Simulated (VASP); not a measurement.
Wanted: the native input for a VASP 6.6.1 run.

```yaml
Task: single point
Functional: PBE0
Potentials_or_basis: VASP PAW PBE potentials, release 64 (S, Pt)
Cutoff: 400 eV
k_mesh: 6 × 6 × 1
Occupations: gaussian, width 0.03 eV
Spin: no spin polarisation
Dipole_correction: yes
Grid_for_exact_exchange_PRECFOCK: Normal
Further_INCAR_settings: ALGO = Normal; EDIFF = 1e-06; NBANDS = 18
Share_of_exact_exchange: 0.25
```

System: PtS2, a sheet with vacuum.

```
CELL_PARAMETERS angstrom
3.54146 0.00000 0.00000
-1.77073 3.06699 0.00000
0.00000 0.00000 18.48367
ATOMIC_POSITIONS crystal
S 0.33333 0.66667 0.43281
S 0.66667 0.33333 0.56719
Pt 0.00000 0.00000 0.50000
```

The input as run:

POSCAR

```
PtS2
1.0
    3.5414559606      0.0000000000      0.0000000000
   -1.7707279803      3.0669908283      0.0000000000
    0.0000000000      0.0000000000     18.4836726832
S Pt
2 1
Direct
    0.3333333333      0.6666666667      0.4328144161
    0.6666666667      0.3333333333      0.5671855839
    0.0000000000      0.0000000000      0.5000000000
```

INCAR.step1

```
SYSTEM = PtS2
PREC = Accurate ; ENCUT = 400
EDIFF = 1E-5 ; ISMEAR = 0
SIGMA = 0.03 ; LREAL = .False.
LASPH = .True. ; NELM = 120
ALGO = Normal ; ISIF = 2
LWAVE = .True. ; LCHARG = .False.
LDIPOL = .True. ; IDIPOL = 3
DIPOL = 0.5 0.5 0.500 ; GGA = PE
NBANDS = 18 ; GGA_COMPAT = .False.
NELMDL = -8
```

INCAR.step2

```
SYSTEM = PtS2
PREC = Accurate ; ENCUT = 400
EDIFF = 1E-6 ; ISMEAR = 0
SIGMA = 0.03 ; LREAL = .False.
LASPH = .True. ; NELM = 120
ALGO = Normal ; ISIF = 2
LWAVE = .False. ; LCHARG = .False.
LDIPOL = .True. ; IDIPOL = 3
DIPOL = 0.5 0.5 0.500 ; GGA = PE
LHFCALC = .True. ; AEXX = 0.25
PRECFOCK = Normal ; ISTART = 1
NBANDS = 18 ; GGA_COMPAT = .False.
```

KPOINTS

```
Automatic mesh
0
Gamma
  6 6 1
  0 0 0
```

Potentials or basis: VASP PAW PBE potentials, release 64 (S, Pt).

Launch:

```console
$ cat potpaw_PBE.64/S/POTCAR potpaw_PBE.64/Pt/POTCAR > POTCAR
$ cp INCAR.step1 INCAR
$ mpirun -np 1 vasp_std > vasp.out
$ cp INCAR.step2 INCAR
$ mpirun -np 1 vasp_std > vasp.out
```

Results of the run:

- Largest force: 0.383 eV/Å
- Band gap on the k mesh: 3.63 eV (least direct gap 3.71 eV)

Caveat: the PAW data sets were made with another functional, which shifts forces and pressure a little; spin-orbit coupling is left out, which moves the levels of the heavy elements.

Wall time 8.4 min on 1 thread of Oxide Virtual Turin-like Processor, with other jobs on the host, peak memory 0.23 GiB.
